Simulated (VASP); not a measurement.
# PbS in VASP: a series of runs

Runs on PbS. Level: PBE+D3(BJ). Tasks: single point.

Program: VASP 6.6.1. These are calculated values, not measurements. Logs are shortened: lines on timing, memory, paths and dates and some standing lists are left out, and cuts for length are marked.

### 1 The cell of the first run

The typed cell holds 4 atoms: a = 4.193 Å, b = 4.193 Å, c = 5.950 Å, α = 90.00°, β = 90.00°, γ = 90.00°.

### 2 Single point, PBE+D3(BJ)

The input, INCAR:

```
PREC = Accurate
ENCUT = 520
EDIFF = 1E-6
ISMEAR = 0
SIGMA = 0.02
LREAL = False
LASPH = True
NELM = 100
ALGO = Normal
ISIF = 2
LWAVE = False
LCHARG = False
GGA = PE
IVDW = 12
NBANDS = 28
```

The input, KPOINTS:

```
Automatic mesh
0
Gamma
  8 8 4
```

The input, POSCAR:

```
PbS
1.0
    2.9590534504     -2.9645926993      0.1814803351
    2.9590534504      2.9645926993      0.1814803351
   -0.3641964991      0.0000000000      5.9387847248
Pb S
2 2
Direct
    0.7500168829      0.7500168829      0.7499299700
    0.2499831171      0.2499831171      0.2500700300
    0.2500274686      0.2500274686      0.7497205563
    0.7499725314      0.7499725314      0.2502794437
```

Potentials or basis: VASP PAW PBE potentials, release 64 (Pb_d, S).

Run with:

```sh
$ cat potpaw_PBE.64/Pb_d/POTCAR potpaw_PBE.64/S/POTCAR > POTCAR
$ mpirun -np 1 vasp_std > vasp.out
```

OUTCAR:

```text
PREC = Accurate
   ENCUT = 520
   EDIFF = 1E-6
   ISMEAR = 0
   LREAL = False
   LASPH = True
   NELM = 100
   ISIF = 2
   GGA = PE
   IVDW = 12
 IVDW          = 12

 ion  position               nearest neighbor table
   1  0.750  0.750  0.750-   3 2.96   3 2.96   3 2.96   3 2.96   4 2.97   4 2.98
   2  0.250  0.250  0.250-   4 2.96   4 2.96   4 2.96   4 2.96   3 2.97   3 2.98
   3  0.250  0.250  0.750-   1 2.96   1 2.96   1 2.96   1 2.96   2 2.97   2 2.98
   4  0.750  0.750  0.250-   2 2.96   2 2.96   2 2.96   2 2.96   1 2.97   1 2.98

  LATTYP: Found a simple tetragonal cell.
 ALAT       =     4.1925818188
 C/A-ratio  =     1.4191592898

  Lattice vectors:

 A1 = (   2.9590534504,  -2.9645926993,   0.1814803351)
 A2 = (   2.9590534504,   2.9645926993,   0.1814803351)
 A3 = (  -0.3641964991,   0.0000000000,   5.9387847248)

Analysis of symmetry for initial positions (statically):
=====================================================================
 Subroutine PRICEL returns:
 Original cell was already a primitive cell.

 Routine SETGRP: Setting up the symmetry group for a
 simple tetragonal supercell.

 Subroutine GETGRP returns: Found  4 space group operations
 (whereof  4 operations were pure point group operations)
 out of a pool of 16 trial point group operations.

The static configuration has the point symmetry C_2h.

Analysis of symmetry for dynamics (positions and initial velocities):
=====================================================================
 Subroutine PRICEL returns:
 Original cell was already a primitive cell.

 Routine SETGRP: Setting up the symmetry group for a
 simple tetragonal supercell.

 Subroutine GETGRP returns: Found  4 space group operations
 (whereof  4 operations were pure point group operations)
 out of a pool of 16 trial point group operations.

The dynamic configuration has the point symmetry C_2h.

 Subroutine INISYM returns: Found  4 space group operations
 (whereof  4 operations are pure point group operations),
 and found     1 'primitive' translations

----------------------------------------------------------------------------------------

                                     Primitive cell

  volume of cell :     104.5865

  direct lattice vectors                    reciprocal lattice vectors
     2.959053450 -2.964592699  0.181480335     0.168339810 -0.168657232  0.010323454
     2.959053450  2.964592699  0.181480335     0.168339810  0.168657232  0.010323454
    -0.364196499  0.000000000  5.938784725    -0.010288423  0.000000000  0.167753680

  length of vectors
     4.192581819  4.192581819  5.949941436     0.238516514  0.238516514  0.168068881

  position of ions in fractional coordinates (direct lattice)
     0.750016883  0.750016883  0.749929970
     0.249983117  0.249983117  0.250070030
     0.250027469  0.250027469  0.749720556
     0.749972531  0.749972531  0.250279444

  ion indices of the primitive-cell ions
   primitive index   ion index
                 1           1
                 2           2
                 3           3
                 4           4

----------------------------------------------------------------------------------------

 KPOINTS: Automatic mesh

Automatic generation of k-mesh.
 Grid dimensions read from file:
 generate k-points for:    8    8    4

 Generating k-lattice:

  Cartesian coordinates                     Fractional coordinates (reciprocal lattice)
     0.021042476 -0.021082154  0.001290432     0.125000000  0.000000000 -0.000000000
     0.021042476  0.021082154  0.001290432     0.000000000  0.125000000 -0.000000000
    -0.002572106  0.000000000  0.041938420     0.000000000  0.000000000  0.250000000

  Length of vectors
     0.029814564  0.029814564  0.042017220

  Shift w.r.t. Gamma in fractional coordinates (k-lattice)
     0.000000000  0.000000000  0.000000000

 Subroutine IBZKPT returns following result:
 ===========================================

 Found     78 irreducible k-points:

 Following reciprocal coordinates:
            Coordinates               Weight
  0.000000  0.000000  0.000000      1.000000
  0.125000  0.000000 -0.000000      4.000000
  0.250000  0.000000 -0.000000      4.000000
  0.375000  0.000000 -0.000000      4.000000
  0.500000  0.000000 -0.000000      2.000000
  0.125000  0.125000 -0.000000      2.000000
[... 16 lines left out ...]
  0.125000  0.000000  0.250000      4.000000
 -0.125000 -0.000000  0.250000      4.000000
 [... further k-points ...]
   k-points           NKPTS =     78   k-points in BZ     NKDIM =     78   number of bands    NBANDS=     28
   number of dos      NEDOS =    301   number of ions     NIONS =      4
   total plane-waves  NPLWV =  49152
   dimension x,y,z NGX =    32 NGY =   32 NGZ =   48
   dimension x,y,z NGXF=    64 NGYF=   64 NGZF=   96
   ions per type =               2   2
   NGX,Y,Z   is equivalent  to a cutoff of  12.69, 12.69, 13.41 a.u.
   NGXF,Y,Z  is equivalent  to a cutoff of  25.38, 25.38, 26.82 a.u.
 SYSTEM =  unknown system
   PREC   = accura    normal or accurate (medium, high low for compatibility)
   ISTART =      0    job   : 0-new  1-cont  2-samecut
   ICHARG =      2    charge: 1-file 2-atom 10-const
   ISPIN  =      1    spin polarized calculation?
   LNONCOLLINEAR =      F non collinear calculations
   LSORBIT =      F    spin-orbit coupling
   LASPH  =      T    aspherical Exc in radial PAW
   ENCUT  =  520.0 eV  38.22 Ry    6.18 a.u.   7.80  7.80 11.06*2*pi/ulx,y,z
   NELM   =    100;   NELMIN=  2; NELMDL= -5     # of ELM steps
   EDIFF  = 0.1E-05   stopping-criterion for ELM
   LREAL  =      F    real-space projection
   EDIFFG = 0.1E-04   stopping-criterion for IOM
   NSW    =      0    number of steps for IOM
   IBRION =     -1    ionic relax: 0-MD 1-quasi-New 2-CG
   NFREE  =      0    steps in history (QN), initial steepest desc. (CG)
   ISIF   =      2    stress and relaxation
   ISYM   =      2    0-nonsym 1-usesym 2-fastsym
   POTIM  = 0.5000    time-step for ionic-motion
   TEBEG  =    0.0;   TEEND  =   0.0 temperature during run
   PSTRESS=    0.0 pullay stress
   NELECT =      40.0000    total number of electrons
   NUPDOWN=      -1.0000    fix difference up-down
   EMIN   =  10.00;   EMAX   =-10.00  energy-range for DOS
   EFERMI =   0.00;   METHOD = LEGACY
   ISMEAR =     0;   SIGMA  =   0.02  broadening in eV -4-tet -1-fermi 0-gaus
   EFERMI_NEDOS =   21; number of points for ismear=-14 and -15
   IALGO  =     38    algorithm
   IMIX   =      4    mixing-type and parameters
     AMIX     =   0.40;   BMIX     =  1.00
     AMIX_MAG =   1.60;   BMIX_MAG =  1.00
  volume/ion in A,a.u.               =      26.15       176.45
  Fermi-wavevector in a.u.,A,eV,Ry     =   1.188328  2.245614 19.213097  1.412123
  Thomas-Fermi vector in A             =   2.324460
   LORBIT       =      0    0 simple, 1 ext, 2 COOP (PROOUT), +10 PAW based schemes
   GGA     = PE    functional components
   LHFCALC =     F    Hartree Fock is set to
   AEXX    =    0.0000 exact exchange contribution
   IVDW    =    12    specifies the selected vdW correction
   LEPSILON=     F    determine dielectric tensor
   LRPA    =     F    only Hartree local field effects (RPA)
 non-spin polarized calculation
 Gauss-broadening in eV      SIGMA  =   0.02
  energy-cutoff  :      520.00
  volume of cell :      104.59
 maximum number of plane-waves:      2848
   NGX = 15   NGY = 15   NGZ = 23

 number of electron      39.9999993 magnetization

 Free energy of the ion-electron system (eV)
  ---------------------------------------------------
  ext. energy  EPLUGINS =         0.00000000
  ---------------------------------------------------
  free energy    TOTEN  =       -17.50270775 eV

  energy without entropy =      -17.50270775  energy(sigma->0) =      -17.50270775

 E-fermi :   5.8941     XC(G=0):  -9.6708

 val. band max:        5.7916567782   @ k =   0.5000   0.0000   0.5000
 cond. band min:       6.1629516661   @ k =   0.5000   0.0000   0.5000
 fundamental gap:      0.3712948879
 Fermi energy:         5.8940682820

 k-point     1 :       0.0000    0.0000    0.0000
  band No.  band energies     occupation
      1     -11.1657      2.00000
      2     -11.0517      2.00000
      3     -11.0294      2.00000
      4     -11.0294      2.00000
      5     -11.0267      2.00000
      6     -11.0143      2.00000
[... 20 lines left out ...]
     27      11.4823      0.00000
     28      12.5213      0.00000

 k-point     2 :       0.1250    0.0000   -0.0000
  band No.  band energies     occupation
      1     -11.1545      2.00000
      2     -11.0456      2.00000
      3     -11.0294      2.00000
      4     -11.0269      2.00000
      5     -11.0238      2.00000
      6     -11.0130      2.00000
[... 20 lines left out ...]
     27      11.3781      0.00000
     28      12.5290      0.00000

 k-point     3 :       0.2500    0.0000   -0.0000
  band No.  band energies     occupation
      1     -11.1259      2.00000
      2     -11.0294      2.00000
      3     -11.0285      2.00000
      4     -11.0268      2.00000
      5     -11.0205      2.00000
      6     -11.0198      2.00000
[... 20 lines left out ...]
     27      12.0402      0.00000
     28      12.9054      0.00000

 k-point     4 :       0.3750    0.0000   -0.0000
  band No.  band energies     occupation
      1     -11.0914      2.00000
      2     -11.0393      2.00000
      3     -11.0269      2.00000
      4     -11.0246      2.00000
      5     -11.0175      2.00000
      6     -11.0096      2.00000
[... 20 lines left out ...]
     27      13.4104      0.00000
     28      13.5701      0.00000

 k-point     5 :       0.5000    0.0000   -0.0000
  band No.  band energies     occupation
      1     -11.0610      2.00000
      2     -11.0610      2.00000
      3     -11.0265      2.00000
      4     -11.0265      2.00000
      5     -11.0156      2.00000
      6     -11.0156      2.00000
[... 20 lines left out ...]
     27      14.0993      0.00000
     28      14.0997      0.00000

 k-point     6 :       0.1250    0.1250   -0.0000
  band No.  band energies     occupation
      1     -11.1456      2.00000
      2     -11.0396      2.00000
      3     -11.0331      2.00000
      4     -11.0231      2.00000
      5     -11.0210      2.00000
      6     -11.0181      2.00000
[... 463 lines left out ...]
      5     -10.9873      2.00000
      6     -10.9873      2.00000
[... 20 lines left out ...]
     27      11.4994      0.00000
     28      11.4995      0.00000

 k-point    22 :       0.0000    0.0000    0.2500
  band No.  band energies     occupation
      1     -11.1353      2.00000
      2     -11.0480      2.00000
      3     -11.0304      2.00000
      4     -11.0267      2.00000
      5     -11.0210      2.00000
      6     -11.0210      2.00000
[... 20 lines left out ...]
     27      11.1912      0.00000
     28      11.6024      0.00000

 k-point    23 :       0.1250    0.0000    0.2500
  band No.  band energies     occupation
      1     -11.1255      2.00000
      2     -11.0423      2.00000
      3     -11.0290      2.00000
      4     -11.0272      2.00000
      5     -11.0235      2.00000
      6     -11.0162      2.00000
[... 20 lines left out ...]
     27      11.3437      0.00000
     28      12.1840      0.00000

 k-point    24 :      -0.1250   -0.0000    0.2500
  band No.  band energies     occupation
      1     -11.1255      2.00000
      2     -11.0423      2.00000
      3     -11.0290      2.00000
      4     -11.0272      2.00000
      5     -11.0235      2.00000
      6     -11.0162      2.00000
[... 20 lines left out ...]
     27      11.3437      0.00000
     28      12.1839      0.00000

 [... further k-points ...]

------------------------ aborting loop because EDIFF is reached ----------------------------------------

 Edisp (eV)   -1.38551

 E8    (eV) :    -0.6239

  FORCE on cell =-STRESS in cart. coord.  units (eV):
  Direction    XX          YY          ZZ          XY          YZ          ZX
  --------------------------------------------------------------------------------------
  -------------------------------------------------------------------------------------
  Total      -0.04345    -0.04282    -0.05376     0.00000     0.00000     0.00055
  in kB      -0.66560    -0.65592    -0.82354     0.00000     0.00000     0.00844
  external pressure =       -0.72 kB  Pullay stress =        0.00 kB

 VOLUME and BASIS-vectors are now :
 -----------------------------------------------------------------------------
  energy-cutoff  :      520.00
  volume of cell :      104.59
      direct lattice vectors                 reciprocal lattice vectors
     2.959053450 -2.964592699  0.181480335     0.168339810 -0.168657232  0.010323454
     2.959053450  2.964592699  0.181480335     0.168339810  0.168657232  0.010323454
    -0.364196499  0.000000000  5.938784725    -0.010288423  0.000000000  0.167753680

 POSITION                                       TOTAL-FORCE (eV/Angst)
 -----------------------------------------------------------------------------------
      4.16556      0.00000      4.72590        -0.000108      0.000000      0.000764
      1.38835      0.00000      1.57585         0.000108      0.000000     -0.000764
      1.20664      0.00000      4.54318        -0.000240      0.000000      0.001986
      4.34727      0.00000      1.75857         0.000240      0.000000     -0.001986
 -----------------------------------------------------------------------------------
    total drift:                               -0.000000     -0.000000      0.000000

  FREE ENERGIE OF THE ION-ELECTRON SYSTEM (eV)
  ---------------------------------------------------
  free  energy   TOTEN  =       -18.8882203486 eV

  energy  without entropy=      -18.8882203486  energy(sigma->0) =      -18.88822035
```

Run time: 89 s. Hardware: 1 thread of Intel Xeon Platinum 8488C (Sapphire Rapids), shared host; peak memory 0.34 GiB.

Results:

| Quantity | Value |
| --- | --- |
| Free energy | -18.8882 eV |
| Pressure | -0.1 GPa |
| Band gap on the k mesh | 0.37 eV |
| Dispersion energy per atom | -0.346 eV |

Forces in eV/Å, atoms in the order of the input:
```
Pb   0.000  0.000  0.001
Pb   0.000  0.000 -0.001
S    0.000  0.000  0.002
S    0.000  0.000 -0.002
```

Caveat: spin-orbit coupling is left out, which moves the levels of the heavy elements. A k mesh can miss the band edges.

(Part 1 of 2 ends here.)
